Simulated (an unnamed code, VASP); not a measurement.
**One calculation of Co, two programs**

```
CELL_PARAMETERS angstrom
-1.24686 2.15962 4.03009
1.24686 -2.15962 4.03009
1.24686 2.15962 -4.03009
ATOMIC_POSITIONS crystal
Co 0.45833 0.12500 0.33333
Co 0.54167 0.87500 0.66667
Co 0.95833 0.62500 0.33333
Co 0.04167 0.37500 0.66667
```

Alike in both runs: task single point; functional PBE; k mesh 16 × 16 × 16; occupations gaussian, width 0.05 eV; collinear spin.

```csv
,VASP,unnamed code
version,VASP 6.6.1,unnamed code
potentials or method,"VASP PAW PBE potentials, release 64 (Co)","scalar-relativistic, plane waves, PAW"
plane-wave cutoff (eV),520,420
valence electrons in the cell,36,68
```

```csv
,VASP,unnamed code,unnamed code less VASP
gap on the k mesh at the Fermi level (eV),none,none,-
pressure (GPa),-8.7,-8.3,+0.44
"traceless stress, the component that is largest in VASP (GPa)",0.42,0.40,-0.021
rms of the force components (eV/Å),0.031,0.030,-0.0012
net moment per atom (μB),0.00,0.00,0.000
size of the moment on the site where the two differ most (μB),0.77,0.77,+0.001
```

Site moments also hang on the region over which each program counts them. Atom by atom the forces differ by 0.002 eV/Å (rms over components). A gap of «none» marks a metal or a gap that the smearing closes. VASP's potentials hold 36 valence electrons a cell and the unnamed code's 68, so a difference there can come from the potentials and not from the codes.

How long it took:

|  | VASP | unnamed code |
| --- | --- | --- |
| wall time | not given | 10 min |
| run on | 4 cores (one MPI rank each) | 1 thread |
| processor | Intel Xeon 6975P-C (Granite Rapids) | Arm Neoverse N1 |
| launch command | `mpirun -np 4 vasp_std > vasp.out` | `dft run input.yaml --threads 1 --pin off --max-ram 2560MiB --backend cpu --events-out ev --progress --plain --runs-dir out` |

Each run was timed once on a shared host, so it is rough. A time includes anything else that the run computed. The unnamed code was a development build. These times show the scale of the cost.
